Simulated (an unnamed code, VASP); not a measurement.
HgTe in VASP and in the unnamed code

```
Hg Te
1.0
     4.50862    0.00000    0.00000
    -2.25431    3.90458    0.00000
     0.00000    0.00000   10.17614
Hg Te
3 3
Cartesian
  1.4631 2.5341 0.0000
  1.5825 0.0000 6.7841
  -0.7912 1.3705 3.3920
  1.2204 2.1138 5.0881
  2.0678 0.0000 1.6960
  -1.0339 1.7908 8.4801
```

Alike in both runs: functional PBEsol; k mesh 6 × 6 × 2; no spin polarisation.

The unnamed code relaxed the structure, and its values are those at the end. VASP's run is a single point on that final structure, the one shown.

|  | VASP | unnamed code |
| --- | --- | --- |
| version | VASP 6.6.1 | unnamed code |
| potentials or method | VASP PAW PBE potentials, release 64 (Hg, Te) | plane waves, PAW |
| plane-wave cutoff (eV) | 500 | 420 |
| occupations | gaussian, width 0.01 eV | fixed |
| valence electrons in the cell | 54 | 108 |

|  | VASP | unnamed code | unnamed code less VASP |
| --- | --- | --- | --- |
| pressure (GPa) | 0.2 | 0.0 | -0.20 |
| rms of the force components (eV/Å) | 0.015 | 0.001 | -0.0143 |

VASP's potentials were made for PBE, not for PBEsol. VASP's potentials hold 54 valence electrons a cell and the unnamed code's 108, so a difference there can come from the potentials and not from the codes.

Spin-orbit coupling is off throughout.
